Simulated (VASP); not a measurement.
Wanted: the native input for a VASP 6.6.1 run.

```
Task                   : relaxation of cell and atoms
Functional             : PBE
Potentials or basis    : VASP PAW PBE potentials, release 64 (Pt, Sb)
Cutoff                 : 600 eV
k mesh                 : 4 × 4 × 4
Occupations            : fermi-dirac, width 0.05 eV
Spin                   : no spin polarisation
Dipole correction      : no
Further INCAR settings : ALGO = Normal; EDIFF = 1e-06; IBRION = 2; EDIFFG = -0.01; NSW = 60; ISIF = 3
```

The structure of Sb2Pt lies in POSCAR:

```
Sb2Pt
1.0
    6.4423000000      0.0000000000      0.0000000000
    0.0000000000      6.4423000000      0.0000000000
    0.0000000000      0.0000000000      6.4423000000
Pt Sb
4 8
Direct
    0.0000000000      0.5000000000      0.5000000000
    0.5000000000      0.5000000000      0.0000000000
    0.5000000000      0.0000000000      0.5000000000
    0.0000000000      0.0000000000      0.0000000000
    0.3753000000      0.1247000000      0.8753000000
    0.1247000000      0.8753000000      0.3753000000
    0.8753000000      0.3753000000      0.1247000000
    0.6247000000      0.6247000000      0.6247000000
    0.6247000000      0.8753000000      0.1247000000
    0.8753000000      0.1247000000      0.6247000000
    0.1247000000      0.6247000000      0.8753000000
    0.3753000000      0.3753000000      0.3753000000
```

These files were run (other wordings do the same):

INCAR

```
SYSTEM = Sb2Pt
ALGO     = Normal         ! electronic algorithm
EDIFF    = 1E-6           ! SCF threshold, eV
EDIFFG   = -0.01          ! ionic threshold
ENCUT    = 600            ! plane-wave cutoff, eV
GGA      = PE             ! functional
IBRION   = 2              ! ionic algorithm
ISIF     = 3              ! what is computed and relaxed
ISMEAR   = -1             ! smearing method
LASPH    = .True.         ! aspherical terms in the spheres
LCHARG   = .False.        ! write CHGCAR
LREAL    = .False.        ! projectors in reciprocal space
LWAVE    = .False.        ! write WAVECAR
NELM     = 60             ! most SCF steps
NSW      = 60             ! ionic steps
PREC     = Accurate       ! precision mode
SIGMA    = 0.05           ! smearing width, eV
```

KPOINTS

```
k-points
0
Gamma
  4 4 4
  0 0 0
```

Potentials or basis: VASP PAW PBE potentials, release 64 (Pt, Sb).

Launch:

```bash
$ cat potpaw_PBE.64/Pt/POTCAR potpaw_PBE.64/Sb/POTCAR > POTCAR
$ mpirun -np 1 vasp_std > vasp.out
```

It gave:

- Relaxed volume: 23.41 Å³/atom
- Relaxed cell: a = 6.549 Å, b = 6.549 Å, c = 6.549 Å, α = 90.00°, β = 90.00°, γ = 90.00°
- Space group after relaxing (to 0.1 Å): Pa-3 (No. 205)
- Energy gained by relaxing: 20.4 meV/atom
- Ionic steps: 6
- Pressure after relaxing: 0.0 GPa
- Band gap on the k mesh: zero (bands 40 and 41 overlap by 0.25 eV)

Caveat: spin-orbit coupling is left out, which moves the levels of the heavy elements.

Run time: 7.5 min on 1 thread of AMD EPYC 9R45 96-Core Processor (Zen 5), with other jobs on the host, peak memory 0.46 GiB.
